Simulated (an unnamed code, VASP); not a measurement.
# One calculation of GaP, two programs

Contents of INCAR:

```
PREC     = Accurate       # precision mode
ENCUT    = 450            # plane-wave cutoff, eV
EDIFF    = 1E-7           # SCF threshold, eV
ISMEAR   = 0              # smearing method
SIGMA    = 0.02           # smearing width, eV
LREAL    = False          # projectors in reciprocal space
LASPH    = True           # aspherical terms in the spheres
NELM     = 120            # most SCF steps
ALGO     = Normal         # electronic algorithm
ISIF     = 2              # what is computed and relaxed
LWAVE    = False          # write WAVECAR
LCHARG   = False          # write CHGCAR
GGA      = PS             # functional
IBRION   = 2              # ionic algorithm
NSW      = 60             # ionic steps
EDIFFG   = -0.002         # ionic threshold
GGA_COMPAT= False        
NELMIN   = 4
```

The input KPOINTS:

```
Automatic mesh
0
Gamma
  8 8 8
```

File POSCAR:

```
GaP
1.0
   -0.0144209193      2.7066636922      2.7310958729
    2.7066636922     -0.0144209193      2.7310958729
    2.6922427728      2.6922427728      0.0000000000
Ga P
1 1
Direct
   -0.0007741659     -0.0007741659      0.0007741659
    0.2507741659      0.2507741659      0.2492258341
```

Input for the unnamed code:

```yaml
crystal:
  lattice:
    - [-0.0144209193, 2.7066636922, 2.7310958729]
    - [2.7066636922, -0.0144209193, 2.7310958729]
    - [2.6922427728, 2.6922427728, 0.0]
  atoms:
    - { symbol: Ga, position: [-0.0007741659, -0.0007741659, 0.0007741659] }
    - { symbol: P, position: [0.2507741659, 0.2507741659, 0.2492258341] }
basis:
  ecutwfc: 600.0
kpoints:
  mp_grid: { grid: [8, 8, 8] }
hamiltonian:
  xc: pbesol
  pseudopotentials: { kind: paw, paw: { folder: soft_1 } }
scf:
  occupations: { method: gaussian, width: 0.02 }
output:
  forces: true
  stress: true
  eigenvalues: true
relax:
  adjacent_minimum: "off"
  f_tol: 0.002
  max_steps: 40
```

Change from the starting cell: strained cell.

Alike in both runs: task relaxation of the atoms; functional PBEsol; k mesh 8 × 8 × 8; occupations gaussian, width 0.02 eV; no spin polarisation.

```csv
,VASP,unnamed code
version,VASP 6.6.1,unnamed code
potentials or method,"VASP PAW PBE potentials, release 64 (Ga_d, P), cutoff 450 eV","scalar-relativistic, plane waves, PAW"
valence electrons in the cell,18,18
```

```tsv
	VASP	unnamed code	unnamed code less VASP
gap on the k mesh at the Fermi level, each at its own relaxed structure (eV)	1.41	1.41	-0.004
```

VASP's potentials were made for PBE, not for PBEsol, and the unnamed code warns of the same on its side. The unnamed code's warnings: stress scf threshold loose.

Run times:

|  | unnamed code | VASP |
| --- | --- | --- |
| wall time | 9 s | not given |
| run on | 4 threads | 1 core |
| processor | Arm Neoverse N1 | Intel Xeon 8259CL |
| launch command | `dft run input.yaml --threads 4 --pin off --max-ram 10240MiB --backend cpu --events-out ev --progress --plain --runs-dir out` | `mpirun -np 1 vasp_std > vasp.out` |

Each time is that of a single run on a host shared with other jobs, which can slow it. The unnamed code's time covers its whole relaxation, of 2 steps. The unnamed code was a development build. These times show the scale of the cost.
